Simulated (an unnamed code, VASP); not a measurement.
Two plane-wave programs on ZnO

POSCAR

```
ZnO
1.0
    4.9198724887      2.8404897057      0.0000000000
   -4.9198724887      2.8404897057      0.0000000000
    0.0000000000      0.0000000000      5.2940484800
Zn O
6 6
Direct
    0.0000000000      0.3333333333      0.5006132100
    0.3333333333      0.0000000000      0.5006132100
    0.6666666667      0.6666666667      0.5006132100
    0.0000000000      0.6666666667      0.0006132100
    0.3333333333      0.3333333333      0.0006132100
    0.6666666667      0.0000000000      0.0006132100
    0.0000000000      0.3333333333      0.8796967900
    0.3333333333      0.0000000000      0.8796967900
    0.6666666667      0.6666666667      0.8796967900
    0.0000000000      0.6666666667      0.3796967900
    0.3333333333      0.3333333333      0.3796967900
    0.6666666667      0.0000000000      0.3796967900
```

The input INCAR.step1:

```
ALGO = Normal ; EDIFF = 1E-5
ENCUT = 520 ; GGA = PE
GGA_COMPAT = False ; ISIF = 2
ISMEAR = -1 ; LASPH = True
LREAL = False ; LWAVE = True
NBANDS = 66 ; NELM = 120
PREC = Accurate ; SIGMA = 0.01
```

INCAR.step2

```
ALGO = Normal ; EDIFF = 1E-6
ENCUT = 520 ; GGA = PE
GGA_COMPAT = False ; HFSCREEN = 0.2079
ISIF = 2 ; ISMEAR = -1
ISTART = 1 ; LASPH = True
LCHARG = True ; LELF = True
LHFCALC = True ; LREAL = False
LVHAR = True ; LWAVE = False
NBANDS = 66 ; NELM = 120
PREC = Accurate ; PRECFOCK = Fast
SIGMA = 0.01
```

KPOINTS

```
k-points
0
Gamma
  2 2 2
```

Input for the unnamed code:

```yaml
crystal:
  lattice:
    - [4.919872488718, 2.84048970574, 0.0]
    - [-4.919872488718, 2.84048970574, 0.0]
    - [0.0, 0.0, 5.29404848]
  atoms:
    - { symbol: Zn, position: [5.551115123126e-17, 0.3333333333333, 0.50061321] }
    - { symbol: Zn, position: [0.3333333333333, 5.551115123126e-17, 0.50061321] }
    - { symbol: Zn, position: [0.6666666666667, 0.6666666666667, 0.50061321] }
    - { symbol: Zn, position: [1.110223024625e-16, 0.6666666666667, 0.00061321] }
    - { symbol: Zn, position: [0.3333333333333, 0.3333333333333, 0.00061321] }
    - { symbol: Zn, position: [0.6666666666667, 1.110223024625e-16, 0.00061321] }
    - { symbol: O, position: [5.551115123126e-17, 0.3333333333333, 0.87969679] }
    - { symbol: O, position: [0.3333333333333, 5.551115123126e-17, 0.87969679] }
    - { symbol: O, position: [0.6666666666667, 0.6666666666667, 0.87969679] }
    - { symbol: O, position: [1.110223024625e-16, 0.6666666666667, 0.37969679] }
    - { symbol: O, position: [0.3333333333333, 0.3333333333333, 0.37969679] }
    - { symbol: O, position: [0.6666666666667, 1.110223024625e-16, 0.37969679] }
basis:
  ecutwfc: 420.0
  ecutrho_ratio: 4
  xc_grid: 2
  fft_grid_basis: typed
  precision: f64
kpoints:
  mp_grid: { grid: [2, 2, 2] }
hamiltonian:
  xc: hse06
  pseudopotentials: { kind: paw, paw: { folder: soft_1 } }
scf:
  max_iter: 100
  occupations: { method: fermi_dirac, width: 0.01 }
output:
  forces: true
checkpoint:
  write: "../host.hse06.run"
  compress: false
  write_wavefunctions: true
  write_every: 100000
```

Alike in both runs: task single point; functional HSE06; k mesh 2 × 2 × 2; occupations fermi-dirac, width 0.01 eV; no spin polarisation.

```csv
,VASP,unnamed code
version,VASP 6.6.1,unnamed code
potentials or method,"VASP PAW PBE potentials, release 64 (Zn, O)",plane-wave PAW DFT
plane-wave cutoff (eV),520,420
valence electrons in the cell,108,108
```

|  | VASP | unnamed code | unnamed code less VASP |
| --- | --- | --- | --- |
| gap on the k mesh at the Fermi level (eV) | 2.42 | 2.45 | +0.032 |
| rms of the force components (eV/Å) | 0.007 | 0.008 | +0.0006 |

Atom by atom the forces differ by 0.001 eV/Å (rms over components).

The k mesh is coarse, so the values compare programs but aren't converged.

Cost of the runs:

- unnamed code: 14 s of wall time on 1 NVIDIA H100 GPU, with 4 threads of an AMD EPYC 7R13 (Zen 3).

Each run was timed once on a host shared with other jobs, which can slow it. A time includes anything else that the run computed. The unnamed code was a development build.
